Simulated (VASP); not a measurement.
# Cu4Ni (P6_3/mmc) in VASP: relaxation of cell and atoms with PBE

Aim: the relaxation of cell and atoms of Cu4Ni with PBE.

All numbers are computed with VASP 6.6.1; they aren't measurements. Logs are shortened: lines on timing, memory, paths and dates and some standing lists are left out, and cuts for length are marked.

**1. The cell of the first run**

The structure is hexagonal, space group P6_3/mmc (No. 194). Conventional cell: a = 2.531 Å, b = 2.531 Å, c = 21.183 Å, α = 90.00°, β = 90.00°, γ = 120.00°. Cu (site symmetry 3m) has 12 Cu at 2.53 to 2.60 Å within 3.3 Å. Within 3.3 Å of Cu (site symmetry 3m) lie 9 Cu at 2.53 to 2.59 Å and 3 Ni at 2.54 Å. Within 3.3 Å of Ni (site symmetry -6m2) lie 6 Ni at 2.53 Å and 6 Cu at 2.54 Å.

**2. Relaxation of cell and atoms, PBE**

INCAR

```
PREC = Accurate
ENCUT = 600
EDIFF = 1E-7
ISMEAR = 0
SIGMA = 0.1
LREAL = F
LASPH = T
NELM = 60
ALGO = Fast
ISIF = 3
LWAVE = F
LCHARG = F
GGA = PE
IBRION = 2
NSW = 100
EDIFFG = -0.01
KPAR = 4
```

KPOINTS

```
Automatic mesh
0
Gamma
  18 18 2
```

POSCAR

```
Cu4Ni
1.0
    2.5305661591      0.0000000000      0.0000000000
   -1.2652830796      2.1915345798      0.0000000000
    0.0000000000      0.0000000000     21.1828451540
Cu Ni
8 2
Direct
    0.3333333333      0.6666666667      0.0506380964
    0.3333333333      0.6666666667      0.4493619036
    0.3333333333      0.6666666667      0.6518803376
    0.3333333333      0.6666666667      0.8481196624
    0.6666666667      0.3333333333      0.1518803376
    0.6666666667      0.3333333333      0.3481196624
    0.6666666667      0.3333333333      0.5506380964
    0.6666666667      0.3333333333      0.9493619036
    0.3333333333      0.6666666667      0.2500000000
    0.6666666667      0.3333333333      0.7500000000
```

Potentials or basis: VASP PAW PBE potentials, release 64 (Cu, Ni).

The run is started by

```sh
$ cat potpaw_PBE.64/Cu/POTCAR potpaw_PBE.64/Ni/POTCAR > POTCAR
$ mpirun -np 4 vasp_std > vasp.out
```

OUTCAR:

```text
PREC = Accurate
   ENCUT = 600
   EDIFF = 1E-7
   ISMEAR = 0
   LREAL = F
   LASPH = T
   NELM = 60
   ISIF = 3
   GGA = PE
   IBRION = 2
   NSW = 100
   EDIFFG = -0.01

 ion  position               nearest neighbor table
   1  0.333  0.667  0.051-   5 2.59   5 2.59   5 2.59   8 2.60   8 2.60   8 2.60
   2  0.333  0.667  0.449-   6 2.59   6 2.59   6 2.59   7 2.60   7 2.60   7 2.60
   3  0.333  0.667  0.652-  10 2.54  10 2.54  10 2.54   7 2.59   7 2.59   7 2.59
   4  0.333  0.667  0.848-  10 2.54  10 2.54  10 2.54   8 2.59   8 2.59   8 2.59
   5  0.667  0.333  0.152-   9 2.54   9 2.54   9 2.54   1 2.59   1 2.59   1 2.59
   6  0.667  0.333  0.348-   9 2.54   9 2.54   9 2.54   2 2.59   2 2.59   2 2.59
   7  0.667  0.333  0.551-   3 2.59   3 2.59   3 2.59   2 2.60   2 2.60   2 2.60
   8  0.667  0.333  0.949-   4 2.59   4 2.59   4 2.59   1 2.60   1 2.60   1 2.60
   9  0.333  0.667  0.250-   5 2.54   6 2.54   5 2.54   6 2.54   5 2.54   6 2.54
  10  0.667  0.333  0.750-   3 2.54   4 2.54   3 2.54   4 2.54   3 2.54   4 2.54

  LATTYP: Found a hexagonal cell.
 ALAT       =     2.5305661591
 C/A-ratio  =     8.3707928670

  Lattice vectors:

 A1 = (   2.5305661591,   0.0000000000,   0.0000000000)
 A2 = (  -1.2652830796,   2.1915345798,   0.0000000000)
 A3 = (   0.0000000000,   0.0000000000,  21.1828451540)

Analysis of symmetry for initial positions (statically):
=====================================================================
 Subroutine PRICEL returns:
 Original cell was already a primitive cell.

 Routine SETGRP: Setting up the symmetry group for a
 hexagonal supercell.

 Subroutine GETGRP returns: Found 24 space group operations
 (whereof 12 operations were pure point group operations)
 out of a pool of 24 trial point group operations.

The static configuration has the point symmetry D_3d.
 The point group associated with its full space group is D_6h.

Analysis of symmetry for dynamics (positions and initial velocities):
=====================================================================
 Subroutine PRICEL returns:
 Original cell was already a primitive cell.

 Routine SETGRP: Setting up the symmetry group for a
 hexagonal supercell.

 Subroutine GETGRP returns: Found 24 space group operations
 (whereof 12 operations were pure point group operations)
 out of a pool of 24 trial point group operations.

The dynamic configuration has the point symmetry D_3d.
 The point group associated with its full space group is D_6h.

 Subroutine INISYM returns: Found 24 space group operations
 (whereof 12 operations are pure point group operations),
 and found     1 'primitive' translations

----------------------------------------------------------------------------------------

                                     Primitive cell

  volume of cell :     117.4763

  direct lattice vectors                    reciprocal lattice vectors
     2.530566159  0.000000000  0.000000000     0.395168487  0.228150632  0.000000000
    -1.265283080  2.191534580  0.000000000     0.000000000  0.456301265  0.000000000
     0.000000000  0.000000000 21.182845154     0.000000000  0.000000000  0.047208012

  length of vectors
     2.530566159  2.530566159 21.182845154     0.456301265  0.456301265  0.047208012

  position of ions in fractional coordinates (direct lattice)
     0.333333333  0.666666667  0.050638096
     0.333333333  0.666666667  0.449361904
     0.333333333  0.666666667  0.651880338
     0.333333333  0.666666667  0.848119662
     0.666666667  0.333333333  0.151880338
     0.666666667  0.333333333  0.348119662
     0.666666667  0.333333333  0.550638096
     0.666666667  0.333333333  0.949361904
     0.333333333  0.666666667  0.250000000
     0.666666667  0.333333333  0.750000000

  ion indices of the primitive-cell ions
   primitive index   ion index
                 1           1
                 2           2
                 3           3
                 4           4
                 5           5
                 6           6
                 7           7
                 8           8
                 9           9
                10          10

----------------------------------------------------------------------------------------

 KPOINTS: Automatic mesh

Automatic generation of k-mesh.
 Grid dimensions read from file:
 generate k-points for:   18   18    2

 Generating k-lattice:

  Cartesian coordinates                     Fractional coordinates (reciprocal lattice)
     0.021953805  0.012675035  0.000000000     0.055555556  0.000000000  0.000000000
     0.000000000  0.025350070  0.000000000     0.000000000  0.055555556  0.000000000
     0.000000000  0.000000000  0.023604006     0.000000000  0.000000000  0.500000000

  Length of vectors
     0.025350070  0.025350070  0.023604006

  Shift w.r.t. Gamma in fractional coordinates (k-lattice)
     0.000000000  0.000000000  0.000000000

 Subroutine IBZKPT returns following result:
 ===========================================

 Found     74 irreducible k-points:

 Following reciprocal coordinates:
            Coordinates               Weight
  0.000000  0.000000  0.000000      1.000000
  0.055556  0.000000  0.000000      6.000000
  0.111111  0.000000  0.000000      6.000000
  0.166667  0.000000  0.000000      6.000000
  0.222222  0.000000  0.000000      6.000000
  0.277778  0.000000  0.000000      6.000000
[... 16 lines left out ...]
  0.333333  0.111111  0.000000     12.000000
  0.388889  0.111111  0.000000     12.000000
 [... further k-points ...]
   k-points           NKPTS =     74   k-points in BZ     NKDIM =     74   number of bands    NBANDS=     64
   number of dos      NEDOS =    301   number of ions     NIONS =     10
   total plane-waves  NPLWV =  72000
   dimension x,y,z NGX =    20 NGY =   20 NGZ =  180
   dimension x,y,z NGXF=    40 NGYF=   40 NGZF=  360
   ions per type =               8   2
   NGX,Y,Z   is equivalent  to a cutoff of  13.14, 13.14, 14.13 a.u.
   NGXF,Y,Z  is equivalent  to a cutoff of  26.28, 26.28, 28.25 a.u.
 SYSTEM =  unknown system
   PREC   = accura    normal or accurate (medium, high low for compatibility)
   ISTART =      0    job   : 0-new  1-cont  2-samecut
   ICHARG =      2    charge: 1-file 2-atom 10-const
   ISPIN  =      1    spin polarized calculation?
   LNONCOLLINEAR =      F non collinear calculations
   LSORBIT =      F    spin-orbit coupling
   LASPH  =      T    aspherical Exc in radial PAW
   ENCUT  =  600.0 eV  44.10 Ry    6.64 a.u.   5.05  5.05 42.31*2*pi/ulx,y,z
   NELM   =     60;   NELMIN=  2; NELMDL= -5     # of ELM steps
   EDIFF  = 0.1E-06   stopping-criterion for ELM
   LREAL  =      F    real-space projection
   EDIFFG = -.1E-01   stopping-criterion for IOM
   NSW    =    100    number of steps for IOM
   IBRION =      2    ionic relax: 0-MD 1-quasi-New 2-CG
   NFREE  =      1    steps in history (QN), initial steepest desc. (CG)
   ISIF   =      3    stress and relaxation
   ISYM   =      2    0-nonsym 1-usesym 2-fastsym
   POTIM  = 0.5000    time-step for ionic-motion
   TEBEG  =    0.0;   TEEND  =   0.0 temperature during run
   PSTRESS=    0.0 pullay stress
   NELECT =     108.0000    total number of electrons
   NUPDOWN=      -1.0000    fix difference up-down
   EMIN   =  10.00;   EMAX   =-10.00  energy-range for DOS
   EFERMI =   0.00;   METHOD = LEGACY
   ISMEAR =     0;   SIGMA  =   0.10  broadening in eV -4-tet -1-fermi 0-gaus
   EFERMI_NEDOS =   21; number of points for ismear=-14 and -15
   IALGO  =     68    algorithm
   IMIX   =      4    mixing-type and parameters
     AMIX     =   0.40;   BMIX     =  1.00
     AMIX_MAG =   1.60;   BMIX_MAG =  1.00
  volume/ion in A,a.u.               =      11.75        79.28
  Fermi-wavevector in a.u.,A,eV,Ry     =   1.591840  3.008141 34.476529  2.533953
  Thomas-Fermi vector in A             =   2.690318
   LORBIT       =      0    0 simple, 1 ext, 2 COOP (PROOUT), +10 PAW based schemes
   GGA     = PE    functional components
   LHFCALC =     F    Hartree Fock is set to
   AEXX    =    0.0000 exact exchange contribution
   IVDW    =     0    specifies the selected vdW correction
   LEPSILON=     F    determine dielectric tensor
   LRPA    =     F    only Hartree local field effects (RPA)
 conjugate gradient relaxation of ions
 non-spin polarized calculation
 RMM-DIIS sequential band-by-band and
 Gauss-broadening in eV      SIGMA  =   0.10
  energy-cutoff  :      600.00
  volume of cell :      117.48
 maximum number of plane-waves:      3963
   NGX = 11   NGY = 11   NGZ = 85

--------------------------------------- Ionic step        1  -------------------------------------------

 number of electron     107.9999956 magnetization

 Free energy of the ion-electron system (eV)
  ---------------------------------------------------
  ext. energy  EPLUGINS =         0.00000000
  ---------------------------------------------------
  free energy    TOTEN  =       -40.61521066 eV

  energy without entropy =      -40.57564548  energy(sigma->0) =      -40.59542807

------------------------ aborting loop because EDIFF is reached ----------------------------------------

  FORCE on cell =-STRESS in cart. coord.  units (eV):
  Direction    XX          YY          ZZ          XY          YZ          ZX
  --------------------------------------------------------------------------------------
  -------------------------------------------------------------------------------------
  Total        0.6188421      0.6188421     -1.1460777     -0.0000000      0.0000000      0.0000000
  in kB        8.4399547      8.4399547    -15.6305523     -0.0000000      0.0000000      0.0000000
  external PRESSURE =       0.4164524 kB  Pullay stress =       0.0000000 kB
[... 249 lines left out ...]
  energy  without entropy=      -40.5823120179  energy(sigma->0) =      -40.60281843

--------------------------------------- Ionic step        7  -------------------------------------------

 number of electron     107.9999950 magnetization

 Free energy of the ion-electron system (eV)
  ---------------------------------------------------
  ext. energy  EPLUGINS =         0.00000000
  ---------------------------------------------------
  free energy    TOTEN  =       -40.62337757 eV

  energy without entropy =      -40.58234217  energy(sigma->0) =      -40.60285987

 E-fermi :   7.6986     XC(G=0): -12.7647

 val. band max:        7.6983378173   @ k =   0.3889   0.1111   0.5000
 cond. band min:       7.7007200545   @ k =   0.1111   0.0000   0.0000
 fundamental gap:      0.0023822372
 Fermi energy:         7.6986340897

 k-point     1 :       0.0000    0.0000    0.0000
  band No.  band energies     occupation
      1      -1.4590      2.00000
      2      -1.2180      2.00000
      3      -0.9492      2.00000
      4      -0.1561      2.00000
      5       0.0839      2.00000
      6       1.3261      2.00000
[... 1597 lines left out ...]
     63      13.5208      0.00000
     64      13.5728      0.00000

 [... further k-points ...]
[... 5 lines left out ...]
  --------------------------------------------------------------------------------------
  -------------------------------------------------------------------------------------
  Total        0.0183944      0.0183944      0.0225338     -0.0000000      0.0000000     -0.0000000
  in kB        0.2509794      0.2509794      0.3074583     -0.0000000      0.0000000     -0.0000000
  external PRESSURE =       0.2698057 kB  Pullay stress =       0.0000000 kB
[... 25 lines left out ...]
  FREE ENERGIE OF THE ION-ELECTRON SYSTEM (eV)
  ---------------------------------------------------
  free  energy   TOTEN  =       -40.6233775712 eV

  energy  without entropy=      -40.5823421659  energy(sigma->0) =      -40.60285987

 reached required accuracy - stopping structural energy minimisation
```

Run time: 44 min. Hardware: 4 MPI ranks of Oxide Virtual Turin-like, shared host; peak memory 0.6 GiB.

What came out:

```
Free energy                           : -40.6234 eV
Relaxed volume                        : 11.74 Å³/atom
Relaxed cell                          : a = 2.542 Å, b = 2.542 Å, c = 20.990 Å, α = 90.00°, β = 90.00°, γ = 120.00°
Space group after relaxing (to 0.1 Å) : P6_3/mmc (No. 194)
Energy gained by relaxing             : 0.8 meV/atom
Ionic steps                           : 7
Pressure after relaxing               : 0.0 GPa
Largest force after relaxing          : 0.005 eV/Å
Band gap on the k mesh                : zero (bands 54 and 55 overlap by 5.02 eV)
```

Forces in eV/Å, atoms in the order of the input:
```
Cu   0.000  0.000 -0.004
Cu   0.000  0.000  0.004
Cu   0.000  0.000 -0.005
Cu   0.000  0.000  0.005
Cu   0.000  0.000 -0.005
Cu   0.000  0.000  0.005
Cu   0.000  0.000 -0.004
Cu   0.000  0.000  0.004
Ni   0.000  0.000  0.000
Ni   0.000  0.000  0.000
```

Step by step:
```tsv
step	energy change (eV)	largest force (eV/Å)	pressure (GPa)	volume (Å³)
1	0.0000	0.0181	0.04	117.48
2	-0.0070	0.0169	-0.11	117.53
3	-0.0080	0.0164	-0.15	117.55
4	-0.0080	0.0166	-0.12	117.55
5	-0.0081	0.0119	0.10	117.39
6	-0.0081	0.0136	0.06	117.41
7	-0.0082	0.0048	0.03	117.42
```

Final structure:
```
CELL_PARAMETERS angstrom
2.54161 0.00000 0.00000
-1.27080 2.20110 0.00000
0.00000 0.00000 20.98990
ATOMIC_POSITIONS crystal
Cu 0.33333 0.66667 0.05066
Cu 0.33333 0.66667 0.44934
Cu 0.33333 0.66667 0.65173
Cu 0.33333 0.66667 0.84827
Cu 0.66667 0.33333 0.15173
Cu 0.66667 0.33333 0.34827
Cu 0.66667 0.33333 0.55066
Cu 0.66667 0.33333 0.94934
Ni 0.33333 0.66667 0.25000
Ni 0.66667 0.33333 0.75000
```

Levels at points of the mesh, in eV from the Fermi level:
| k point | band 51 | band 52 | band 53 | band 54 | band 55 | band 56 | band 57 | band 58 | band 59 | band 60 |
| --- | --- | --- | --- | --- | --- | --- | --- | --- | --- | --- |
| (0.00, 0.00, 0.00) | -1.72 | -1.30 | -1.30 | -1.30 | -1.30 | -0.84 | -0.36 | -0.36 | -0.36 | -0.36 |
| (0.50, 0.00, 0.00) | 0.08 | 0.23 | 0.29 | 0.54 | 0.62 | 1.14 | 1.25 | 1.56 | 2.20 | 2.21 |
| (0.00, 0.00, 0.50) | -1.30 | -1.30 | -1.30 | -1.30 | -1.21 | -1.21 | -0.36 | -0.36 | -0.36 | -0.36 |
| (0.50, 0.00, 0.50) | 0.08 | 0.08 | 0.54 | 0.54 | 0.78 | 0.78 | 1.47 | 1.47 | 2.20 | 2.20 |

Spin polarisation is off, so any magnetic state and its effect on volume and gap are missing.
